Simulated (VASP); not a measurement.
# InGaP2 (P-4m2) in VASP: notebook

InGaP2 is run at these levels: r2SCAN, PBE; tasks: relaxation of cell and atoms, single point.

Everything below comes from runs of VASP 6.6.1. Logs are shortened: lines on timing, memory, paths and dates and some standing lists are left out, and cuts for length are marked.

**1. The cell of the first run**

It takes space group P-4m2 (No. 115, tetragonal). The conventional cell has a = 4.044 Å, b = 4.044 Å, c = 5.760 Å, α = 90.00°, β = 90.00°, γ = 90.00°. Within 3.2 Å of Ga (site symmetry -4m2) lie 4 P at 2.41 Å. P (site symmetry 2mm) has 2 Ga at 2.41 Å and 2 In at 2.55 Å within 3.2 Å. In (site symmetry -4m2) has 4 P at 2.55 Å within 3.4 Å.

**2. Relaxation of cell and atoms, r2SCAN**

POSCAR

```
InGaP2
1.0
    4.0440880956      0.0000000000      0.0000000000
    0.0000000000      4.0440880956      0.0000000000
    0.0000000000      0.0000000000      5.7596399975
Ga P In
1 2 1
Direct
    0.0000000000      0.0000000000      0.0000000000
    0.0000000000      0.5000000000      0.2291933904
    0.5000000000      0.0000000000      0.7708066096
    0.5000000000      0.5000000000      0.5000000000
```

INCAR.step1

```
SYSTEM = InGaP2
  ALGO = Normal
  EDIFF = 1E-4
  ENCUT = 600
  GGA = PE
  ISMEAR = -1
  LASPH = .True.
  LCHARG = .False.
  LREAL = .False.
  LWAVE = .True.
  NELM = 100
  PREC = Accurate
  SIGMA = 0.02
```

INCAR.step2

```
SYSTEM = InGaP2
  ALGO = Normal
  EDIFF = 1E-6
  EDIFFG = -0.005
  ENCUT = 600
  IBRION = 2
  ISIF = 3
  ISMEAR = -1
  ISTART = 1
  LASPH = .True.
  LCHARG = .False.
  LMIXTAU = .True.
  LREAL = .False.
  LWAVE = .False.
  METAGGA = R2SCAN
  NELM = 100
  NSW = 80
  PREC = Accurate
  SIGMA = 0.02
```

KPOINTS

```
k-points
0
Gamma
  6 6 4
  0 0 0
```

Potentials or basis: VASP PAW PBE potentials, release 64 (Ga_d, P, In_d).

Started as:

```bash
$ cat potpaw_PBE.64/Ga_d/POTCAR potpaw_PBE.64/P/POTCAR potpaw_PBE.64/In_d/POTCAR > POTCAR
$ cp INCAR.step1 INCAR
$ mpirun -np 1 vasp_std > vasp.out
$ cp INCAR.step2 INCAR
$ mpirun -np 1 vasp_std > vasp.out
```

OUTCAR:

```text
SYSTEM = InGaP2
   EDIFF = 1E-6
   EDIFFG = -0.005
   ENCUT = 600
   IBRION = 2
   ISIF = 3
   ISMEAR = -1
   ISTART = 1
   LASPH = .True.
   LREAL = .False.
   METAGGA = R2SCAN
   NELM = 100
   NSW = 80
   PREC = Accurate

 ion  position               nearest neighbor table
   1  0.000  0.000  0.000-   2 2.41   3 2.41   2 2.41   3 2.41
   2  0.000  0.500  0.229-   1 2.41   1 2.41   4 2.55   4 2.55
   3  0.500  0.000  0.771-   1 2.41   1 2.41   4 2.55   4 2.55
   4  0.500  0.500  0.500-   2 2.55   3 2.55   3 2.55   2 2.55

  LATTYP: Found a simple tetragonal cell.
 ALAT       =     4.0440880956
 C/A-ratio  =     1.4242122974

  Lattice vectors:

 A1 = (   4.0440880956,   0.0000000000,   0.0000000000)
 A2 = (   0.0000000000,   4.0440880956,   0.0000000000)
 A3 = (   0.0000000000,   0.0000000000,   5.7596399975)

Analysis of symmetry for initial positions (statically):
=====================================================================
 Subroutine PRICEL returns:
 Original cell was already a primitive cell.

 Routine SETGRP: Setting up the symmetry group for a
 simple tetragonal supercell.

 Subroutine GETGRP returns: Found  8 space group operations
 (whereof  8 operations were pure point group operations)
 out of a pool of 16 trial point group operations.

The static configuration has the point symmetry D_2d.

Analysis of symmetry for dynamics (positions and initial velocities):
=====================================================================
 Subroutine PRICEL returns:
 Original cell was already a primitive cell.

 Routine SETGRP: Setting up the symmetry group for a
 simple tetragonal supercell.

 Subroutine GETGRP returns: Found  8 space group operations
 (whereof  8 operations were pure point group operations)
 out of a pool of 16 trial point group operations.

The dynamic configuration has the point symmetry D_2d.

 Subroutine INISYM returns: Found  8 space group operations
 (whereof  8 operations are pure point group operations),
 and found     1 'primitive' translations

----------------------------------------------------------------------------------------

                                     Primitive cell

  volume of cell :      94.1969

  direct lattice vectors                    reciprocal lattice vectors
     4.044088096  0.000000000  0.000000000     0.247274534  0.000000000  0.000000000
     0.000000000  4.044088096  0.000000000     0.000000000  0.247274534  0.000000000
     0.000000000  0.000000000  5.759639997     0.000000000  0.000000000  0.173621963

  length of vectors
     4.044088096  4.044088096  5.759639997     0.247274534  0.247274534  0.173621963

  position of ions in fractional coordinates (direct lattice)
     0.000000000  0.000000000  0.000000000
     0.000000000  0.500000000  0.229193390
     0.500000000  0.000000000  0.770806610
     0.500000000  0.500000000  0.500000000

  ion indices of the primitive-cell ions
   primitive index   ion index
                 1           1
                 2           2
                 3           3
                 4           4

----------------------------------------------------------------------------------------

 KPOINTS: k-points

Automatic generation of k-mesh.
 Grid dimensions read from file:
 generate k-points for:    6    6    4

 Generating k-lattice:

  Cartesian coordinates                     Fractional coordinates (reciprocal lattice)
     0.041212422  0.000000000  0.000000000     0.166666667  0.000000000  0.000000000
     0.000000000  0.041212422  0.000000000     0.000000000  0.166666667  0.000000000
     0.000000000  0.000000000  0.043405491     0.000000000  0.000000000  0.250000000

  Length of vectors
     0.041212422  0.041212422  0.043405491

  Shift w.r.t. Gamma in fractional coordinates (k-lattice)
     0.000000000  0.000000000  0.000000000

 Subroutine IBZKPT returns following result:
 ===========================================

 Found     30 irreducible k-points:

 Following reciprocal coordinates:
            Coordinates               Weight
  0.000000  0.000000  0.000000      1.000000
  0.166667  0.000000  0.000000      4.000000
  0.333333  0.000000  0.000000      4.000000
  0.500000  0.000000  0.000000      2.000000
  0.166667  0.166667  0.000000      4.000000
  0.333333  0.166667  0.000000      8.000000
[... 16 lines left out ...]
  0.333333  0.000000  0.500000      4.000000
  0.500000  0.000000  0.500000      2.000000
 [... further k-points ...]
   k-points           NKPTS =     30   k-points in BZ     NKDIM =     30   number of bands    NBANDS=     22
   number of dos      NEDOS =    301   number of ions     NIONS =      4
   total plane-waves  NPLWV =  49152
   dimension x,y,z NGX =    32 NGY =   32 NGZ =   48
   dimension x,y,z NGXF=    64 NGYF=   64 NGZF=   96
   ions per type =               1   2   1
   NGX,Y,Z   is equivalent  to a cutoff of  13.15, 13.15, 13.85 a.u.
   NGXF,Y,Z  is equivalent  to a cutoff of  26.31, 26.31, 27.71 a.u.
 SYSTEM =  InGaP2
   PREC   = accura    normal or accurate (medium, high low for compatibility)
   ISTART =      1    job   : 0-new  1-cont  2-samecut
   ICHARG =      0    charge: 1-file 2-atom 10-const
   ISPIN  =      1    spin polarized calculation?
   LNONCOLLINEAR =      F non collinear calculations
   LSORBIT =      F    spin-orbit coupling
   LASPH  =      T    aspherical Exc in radial PAW
   ENCUT  =  600.0 eV  44.10 Ry    6.64 a.u.   8.08  8.08 11.50*2*pi/ulx,y,z
   NELM   =    100;   NELMIN=  2; NELMDL=  0     # of ELM steps
   EDIFF  = 0.1E-05   stopping-criterion for ELM
   LREAL  =      F    real-space projection
   EDIFFG = -.5E-02   stopping-criterion for IOM
   NSW    =     80    number of steps for IOM
   IBRION =      2    ionic relax: 0-MD 1-quasi-New 2-CG
   NFREE  =      1    steps in history (QN), initial steepest desc. (CG)
   ISIF   =      3    stress and relaxation
   ISYM   =      2    0-nonsym 1-usesym 2-fastsym
   POTIM  = 0.5000    time-step for ionic-motion
   TEBEG  =    0.0;   TEEND  =   0.0 temperature during run
   PSTRESS=    0.0 pullay stress
   NELECT =      36.0000    total number of electrons
   NUPDOWN=      -1.0000    fix difference up-down
   EMIN   =  10.00;   EMAX   =-10.00  energy-range for DOS
   EFERMI =   0.00;   METHOD = LEGACY
   ISMEAR =    -1;   SIGMA  =   0.02  broadening in eV -4-tet -1-fermi 0-gaus
   EFERMI_NEDOS =   21; number of points for ismear=-14 and -15
   IALGO  =     38    algorithm
   IMIX   =      4    mixing-type and parameters
     AMIX     =   0.40;   BMIX     =  1.00
     AMIX_MAG =   1.60;   BMIX_MAG =  1.00
  volume/ion in A,a.u.               =      23.55       158.92
  Fermi-wavevector in a.u.,A,eV,Ry     =   1.188037  2.245065 19.203713  1.411433
  Thomas-Fermi vector in A             =   2.324176
   LORBIT       =      0    0 simple, 1 ext, 2 COOP (PROOUT), +10 PAW based schemes
   METAGGA = R2SCAN    functional components
   LHFCALC =     F    Hartree Fock is set to
   AEXX    =    0.0000 exact exchange contribution
   IVDW    =     0    specifies the selected vdW correction
   LEPSILON=     F    determine dielectric tensor
   LRPA    =     F    only Hartree local field effects (RPA)
 conjugate gradient relaxation of ions
 non-spin polarized calculation
  energy-cutoff  :      600.00
  volume of cell :       94.20
 maximum number of plane-waves:      3176
   NGX = 17   NGY = 17   NGZ = 23

--------------------------------------- Ionic step        1  -------------------------------------------

 number of electron      36.0000012 magnetization

 Free energy of the ion-electron system (eV)
  ---------------------------------------------------
  ext. energy  EPLUGINS =         0.00000000
  ---------------------------------------------------
  free energy    TOTEN  =       -53.62460463 eV

  energy without entropy =      -53.62460463  energy(sigma->0) =      -53.62460463

------------------------ aborting loop because EDIFF is reached ----------------------------------------

  FORCE on cell =-STRESS in cart. coord.  units (eV):
  Direction    XX          YY          ZZ          XY          YZ          ZX
  --------------------------------------------------------------------------------------
  -------------------------------------------------------------------------------------
  Total       -1.2383597     -1.2383597     -1.2082026      0.0000000      0.0000000      0.0000000
  in kB      -21.0630288    -21.0630288    -20.5500937      0.0000000      0.0000000      0.0000000
  external PRESSURE =     -20.8920504 kB  Pullay stress =       0.0000000 kB

 VOLUME and BASIS-vectors are now :
 -----------------------------------------------------------------------------
  energy-cutoff  :      600.00
  volume of cell :       94.20
      direct lattice vectors                 reciprocal lattice vectors
     4.044088096  0.000000000  0.000000000     0.247274534  0.000000000  0.000000000
     0.000000000  4.044088096  0.000000000     0.000000000  0.247274534  0.000000000
     0.000000000  0.000000000  5.759639997     0.000000000  0.000000000  0.173621963
[... 229 lines left out ...]
 POSITION                                       TOTAL-FORCE (eV/Angst)
 -----------------------------------------------------------------------------------
      4.00357      4.00357      0.00000        -0.000000      0.000000      0.000000
      4.00357      2.00178      1.30479         0.000000     -0.000000      0.017300
      2.00178      4.00357      4.40473        -0.000000     -0.000000     -0.017300
      2.00178      2.00178      2.85476        -0.000000      0.000000      0.000000
 -----------------------------------------------------------------------------------
    total drift:                                0.000000     -0.000000     -0.000000

  FREE ENERGIE OF THE ION-ELECTRON SYSTEM (eV)
  ---------------------------------------------------
  free  energy   TOTEN  =       -53.6430400007 eV

  energy  without entropy=      -53.6430400007  energy(sigma->0) =      -53.64304000

--------------------------------------- Ionic step        8  -------------------------------------------

 number of electron      36.0000014 magnetization

 Free energy of the ion-electron system (eV)
  ---------------------------------------------------
  ext. energy  EPLUGINS =         0.00000000
  ---------------------------------------------------
  free energy    TOTEN  =       -53.64305735 eV

  energy without entropy =      -53.64305735  energy(sigma->0) =      -53.64305735

 E-fermi :   5.1733     XC(G=0): -10.1535

 val. band max:        4.7517470053   @ k =   0.0000   0.0000   0.0000
 cond. band min:       6.1099200537   @ k =   0.0000   0.0000   0.0000
 fundamental gap:      1.3581730485
 Fermi energy:         5.1733406627

 k-point     1 :       0.0000    0.0000    0.0000
  band No.  band energies     occupation
      1     -10.4064      2.00000
      2     -10.3177      2.00000
      3     -10.3177      2.00000
      4     -10.2682      2.00000
      5     -10.2198      2.00000
      6     -10.0326      2.00000
[... 14 lines left out ...]
     21       7.1481      0.00000
     22       9.0464      0.00000
[... 552 lines left out ...]
  band No.  band energies     occupation
      1     -10.3837      2.00000
      2     -10.3597      2.00000
      3     -10.3145      2.00000
      4     -10.2528      2.00000
      5     -10.2325      2.00000
      6     -10.0084      2.00000
[... 14 lines left out ...]
     21       9.4175      0.00000
     22       9.7907      0.00000

 [... further k-points ...]

------------------------ aborting loop because EDIFF is reached ----------------------------------------

  FORCE on cell =-STRESS in cart. coord.  units (eV):
  Direction    XX          YY          ZZ          XY          YZ          ZX
  --------------------------------------------------------------------------------------
  -------------------------------------------------------------------------------------
  Total       -0.0117426     -0.0117426     -0.0022790      0.0000000      0.0000000      0.0000000
  in kB       -0.2055692     -0.2055692     -0.0398967      0.0000000      0.0000000      0.0000000
  external PRESSURE =      -0.1503451 kB  Pullay stress =       0.0000000 kB

 VOLUME and BASIS-vectors are now :
 -----------------------------------------------------------------------------
  energy-cutoff  :      600.00
  volume of cell :       91.52
      direct lattice vectors                 reciprocal lattice vectors
     4.004076199  0.000000000  0.000000000     0.249745497  0.000000000 -0.000000000
     0.000000000  4.004076199  0.000000000     0.000000000  0.249745497  0.000000000
     0.000000000  0.000000000  5.708379590     0.000000000  0.000000000  0.175181062

 POSITION                                       TOTAL-FORCE (eV/Angst)
 -----------------------------------------------------------------------------------
      0.00000      0.00000      0.00000        -0.000000      0.000000     -0.000000
      0.00000      2.00204      1.30563         0.000000      0.000000      0.002932
      2.00204      0.00000      4.40275        -0.000000      0.000000     -0.002932
      2.00204      2.00204      2.85419         0.000000     -0.000000     -0.000000
 -----------------------------------------------------------------------------------
    total drift:                                0.000000      0.000000     -0.000000

  FREE ENERGIE OF THE ION-ELECTRON SYSTEM (eV)
  ---------------------------------------------------
  free  energy   TOTEN  =       -53.6430573489 eV

  energy  without entropy=      -53.6430573489  energy(sigma->0) =      -53.64305735

 reached required accuracy - stopping structural energy minimisation
```

It took 8.2 min on 1 thread of Intel Xeon Platinum 8488C (Sapphire Rapids), shared host; peak memory 0.3 GiB.

Results:

* Free energy: -53.6431 eV
* Relaxed volume: 22.88 Å³/atom
* Relaxed cell: a = 4.004 Å, b = 4.004 Å, c = 5.708 Å, α = 90.00°, β = 90.00°, γ = 90.00°
* Space group after relaxing (to 0.05 Å): P-4m2 (No. 115)
* Energy gained by relaxing: 4.6 meV/atom
* Ionic steps: 8
* Pressure after relaxing: 0.0 GPa
* Band gap on the k mesh: 1.36 eV, direct

Forces on the atoms (eV/Å):
```
Ga   0.000  0.000  0.000
P    0.000  0.000  0.003
P    0.000  0.000 -0.003
In   0.000  0.000  0.000
```

Step by step:
| step | energy change (eV) | largest force (eV/Å) | pressure (GPa) | volume (Å³) |
| --- | --- | --- | --- | --- |
| 1 | 0.0000 | 0.0034 | -2.09 | 94.20 |
| 2 | -0.0129 | 0.0494 | 1.27 | 90.07 |
| 3 | -0.0184 | 0.0329 | 0.01 | 91.48 |
| 4 | -0.0184 | 0.0323 | -0.01 | 91.53 |
| 5 | -0.0184 | 0.0134 | -0.01 | 91.53 |
| 6 | -0.0184 | 0.0019 | -0.03 | 91.52 |
| 7 | -0.0184 | 0.0173 | -0.01 | 91.52 |
| 8 | -0.0185 | 0.0029 | -0.02 | 91.52 |

Final structure:
```cif
data_structure
_symmetry_space_group_name_H-M 'P 1'
_symmetry_Int_Tables_number 1
_cell_length_a 4.0041
_cell_length_b 4.0041
_cell_length_c 5.7084
_cell_angle_alpha 90.000
_cell_angle_beta 90.000
_cell_angle_gamma 90.000
_cell_volume 91.52
loop_
_atom_site_label
_atom_site_type_symbol
_atom_site_fract_x
_atom_site_fract_y
_atom_site_fract_z
_atom_site_occupancy
Ga1 Ga 0.00000 0.00000 0.00000 1
P1 P 0.00000 0.50000 0.22872 1
P2 P 0.50000 0.00000 0.77128 1
In1 In 0.50000 0.50000 0.50000 1
```

Caveat: the PAW data sets were made with another functional, which shifts forces and pressure a little; spin-orbit coupling is left out, which moves the levels of the heavy elements.

[end of part 1 of 2]
